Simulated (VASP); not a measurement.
Input of a VASP 6.6.1 run:

File INCAR:

```
SYSTEM = SnGe3O8
  PREC = Accurate
  ENCUT = 520
  EDIFF = 1E-7
  ISMEAR = 0
  SIGMA = 0.02
  LREAL = .False.
  LASPH = .True.
  NELM = 80
  ALGO = Normal
  ISIF = 2
  LWAVE = .False.
  LCHARG = .False.
  GGA = PE
  NBANDS = 64
```

Contents of KPOINTS:

```
regular mesh
0
Gamma
  6 6 6
  0 0 0
```

POSCAR

```
SnGe3O8
1.0
   -2.9928371910      3.2147356678      3.2648522672
    2.9928371910     -3.2147356678      3.2648522672
    2.9928371910      3.2147356678     -3.2648522672
Sn Ge O
1 3 8
Direct
    0.0000000000      0.5000000000      0.5000000000
    0.0000000000      0.0000000000      0.0000000000
    0.5000000000      0.7525854590      0.2525854590
    0.5000000000      0.2474145410      0.7474145410
    0.6881049998      0.6881049998      0.0000000000
    0.6849589211      0.1849589211      0.5000000000
    0.8014139619      0.7663280731      0.5677420350
    0.8014139619      0.2336719269      0.0350858888
    0.3118950002      0.3118950002      0.0000000000
    0.3150410789      0.8150410789      0.5000000000
    0.1985860381      0.7663280731      0.9649141112
    0.1985860381      0.2336719269      0.4322579650
```

Potentials or basis: VASP PAW PBE potentials, release 64 (Sn_d, Ge_d, O).

Run with:

```console
$ cat potpaw_PBE.64/Sn_d/POTCAR potpaw_PBE.64/Ge_d/POTCAR potpaw_PBE.64/O/POTCAR > POTCAR
$ mpirun -np 1 vasp_std > vasp.out
```

Question: What does it give for the largest force?

Answer: 0.043 eV/Å.

Question: What does it give for the pressure?

Answer: 0.4 GPa.

Question: Estimate the band gap on the k mesh.

Answer: 0.89 eV.

Stress tensor (GPa, compression positive):
```
0.57 0.00 0.00
0.00 0.20 0.00
0.00 0.00 0.28
```

Caveat: spin-orbit coupling is left out, which moves the levels of the heavy elements.

Timing: the PBE single point behind this (12 atoms in its input) took 9 min of wall time on one MPI rank of Intel Xeon Platinum 8375C (Ice Lake). The host was shared with other jobs.
